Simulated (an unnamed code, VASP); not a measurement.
## MgO2 in VASP and in the unnamed code

```xyz
3
Lattice="1.6288 0.9404 3.4416 -1.6288 0.9404 3.4416 0.0000 -1.8808 3.4416" Properties=species:S:1:pos:R:3 pbc="T T T"
Mg    0.0000    0.0000    0.0000
O     0.0000    0.0000    4.4271
O     0.0000    0.0000    5.8976
```

Change from the starting cell: strain +0.015 along x and y, -0.015 along z, atoms carried along.

Alike in both runs: task single point; functional PBEsol; k mesh 12 × 12 × 12; occupations gaussian, width 0.05 eV; no spin polarisation.

|  | VASP | unnamed code |
| --- | --- | --- |
| version | VASP 6.6.1 | unnamed code |
| potentials or method | VASP PAW PBE potentials, release 64 (Mg, O) | scalar-relativistic, plane waves, PAW |
| plane-wave cutoff (eV) | 520 | 420 |
| valence electrons in the cell | 14 | 22 |

|  | VASP | unnamed code | unnamed code less VASP |
| --- | --- | --- | --- |
| gap on the k mesh at the Fermi level (eV) | 2.55 | 2.57 | +0.028 |
| least direct gap on the mesh (eV) | 2.55 | 2.57 | +0.028 |
| pressure (GPa) | -5.0 | -4.9 | +0.12 |
| traceless stress, the component that is largest in VASP (GPa) | 6.05 | 4.86 | -1.186 |
| rms of the force components (eV/Å) | 0.235 | 0.136 | -0.0988 |

VASP's potentials were made for PBE, not for PBEsol. Atom by atom the forces differ by 0.099 eV/Å (rms over components). With one functional, cell and mesh, what is left measures potentials, basis and numerics. VASP's potentials hold 14 valence electrons a cell and the unnamed code's 22, so a difference there can come from the potentials and not from the codes.

How long it took:

- unnamed code: 3.5 s of wall time on 1 thread of an Arm Neoverse V2, started by `dft run input.yaml --threads 1 --pin off --max-ram 2560MiB --backend cpu --events-out ev --progress --plain --runs-dir out`.

Each run was timed once on a host shared with other jobs, which can slow it. A run may also have computed things that aren't shown. The unnamed code was a development build. These times show the scale of the cost.
